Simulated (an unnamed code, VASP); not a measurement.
# Sb in VASP and in the unnamed code

File INCAR:

```
  PREC = Accurate
  ENCUT = 500
  EDIFF = 1E-6
  ISMEAR = -1
  SIGMA = 0.05
  LREAL = F
  LASPH = T
  NELM = 120
  ALGO = Normal
  ISIF = 2
  LWAVE = F
  LCHARG = F
  GGA = PS
  NBANDS = 8
  GGA_COMPAT = F
```

Contents of KPOINTS:

```
Automatic mesh
0
Gamma
  14 14 14
```

File POSCAR:

```
Sb
1.0
    2.3461090364      0.0000000000      0.0000000000
    0.0000000000      2.3461090364      0.0000000000
    0.0000000000      0.0000000000      2.3461090364
Sb
1
Direct
    0.0000000000      0.0000000000      0.0000000000
```

Input for the unnamed code:

```yaml
crystal:
  lattice:
    - [2.3461090364, 0.0, 0.0]
    - [0.0, 2.3461090364, 0.0]
    - [0.0, 0.0, 2.3461090364]
  atoms:
    - { symbol: Sb, position: [0.0, 0.0, 0.0] }
kpoints:
  mp_grid: { grid: [14, 14, 14] }
scf:
  occupations: { method: fermi_dirac, width: 0.05 }
hamiltonian:
  xc: pbesol
  pseudopotentials: { kind: all_electron, datasets: crystal }
output:
  forces: true
  stress: true
  eigenvalues: true
```

Change from the starting cell: volume scaled by 0.45, crystal datasets.

Alike in both runs: task single point; functional PBEsol; k mesh 14 × 14 × 14; occupations fermi-dirac, width 0.05 eV; no spin polarisation.

|  | VASP | unnamed code |
| --- | --- | --- |
| version | VASP 6.6.1 | unnamed code |
| potentials or method | VASP PAW PBE potentials, release 64 (Sb), cutoff 500 eV | all-electron PAW with datasets made for the crystal, scalar-relativistic |

|  | VASP | unnamed code | unnamed code less VASP |
| --- | --- | --- | --- |
| pressure (GPa) | 319.8 | 310.2 | -9.58 |

VASP's potentials were made for PBE, not for PBEsol. Both programs put the cell under a high pressure, so it lies far from rest at this level. The unnamed code ran all-electron here, and VASP with PAW potentials.

Neither program's run includes spin-orbit coupling. Noted on VASP's run: the cell as given lies far from equilibrium.

How long it took:

- unnamed code: 11 s of wall time on 1 thread of an Arm Neoverse V1, started by `dft run input.yaml --threads 1 --pin off --max-ram 2048MiB --backend cpu --events-out ev --progress --plain --runs-dir out`.

Each run was timed once on a host shared with other jobs, which can slow it. A run may also have computed things that aren't shown. The unnamed code was a development build.
